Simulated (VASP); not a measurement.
Set up this calculation in VASP 6.6.1, as the native input.

- Task: single point
- Functional: r2SCAN
- Potentials or basis: VASP PAW PBE potentials, release 64 (Hf_pv, O)
- Cutoff: 660 eV
- k mesh: 8 × 8 × 8
- Occupations: gaussian, width 0.05 eV
- Spin: no spin polarisation
- Dipole correction: no
- Further INCAR settings: ALGO = Normal; EDIFF = 1e-06; NBANDS = 18

Crystal: HfO2.

```
Hf O
1.0
     0.00000    2.76210    2.76210
     2.76210    0.00000    2.76210
     2.76210    2.76210    0.00000
Hf O
1 2
Direct
  0.00000 0.00000 0.00000
  0.25000 0.25000 0.25000
  0.75000 0.75000 0.75000
```

This cell differs from its parent crystal: strain +0.080 along x and y, +0.080 along z.

One way to write it, as run:

POSCAR

```
HfO2
1.0
    0.0000000000      2.7621000000      2.7621000000
    2.7621000000      0.0000000000      2.7621000000
    2.7621000000      2.7621000000      0.0000000000
Hf O
1 2
Direct
    0.0000000000      0.0000000000      0.0000000000
    0.2500000000      0.2500000000      0.2500000000
    0.7500000000      0.7500000000      0.7500000000
```

INCAR.step1

```
SYSTEM = HfO2
ALGO = Normal
EDIFF = 1E-5
ENCUT = 660
GGA = PE
GGA_COMPAT = .False.
ISMEAR = 0
LASPH = .True.
LCHARG = .False.
LREAL = .False.
LWAVE = .True.
NBANDS = 18
NELM = 120
PREC = Accurate
SIGMA = 0.05
```

INCAR.step2

```
SYSTEM = HfO2
ALGO = Normal
EDIFF = 1E-6
ENCUT = 660
GGA_COMPAT = .False.
ISIF = 2
ISMEAR = 0
ISTART = 1
LASPH = .True.
LCHARG = .False.
LMIXTAU = .True.
LREAL = .False.
LWAVE = .False.
METAGGA = R2SCAN
NBANDS = 18
NELM = 120
PREC = Accurate
SIGMA = 0.05
```

KPOINTS

```
k-points
0
Gamma
  8 8 8
  0 0 0
```

Potentials or basis: VASP PAW PBE potentials, release 64 (Hf_pv, O).

Launch:

```bash
$ cat potpaw_PBE.64/Hf_pv/POTCAR potpaw_PBE.64/O/POTCAR > POTCAR
$ cp INCAR.step1 INCAR
$ mpirun -np 1 vasp_std > vasp.out
$ cp INCAR.step2 INCAR
$ mpirun -np 1 vasp_std > vasp.out
```

Results of the run:

```
Pressure               : -43.1 GPa
Band gap on the k mesh : 3.50 eV
```

Caveat: the cell differs from its parent crystal (strain +0.080 along x and y, +0.080 along z); the cell stands under tension; the PAW data sets were made with another functional, which shifts forces and pressure a little; spin-orbit coupling is left out, which moves the levels of the heavy elements.

It took 2.4 min on 1 thread of Intel Xeon 8481C, with other jobs on the host, peak memory 0.23 GiB.
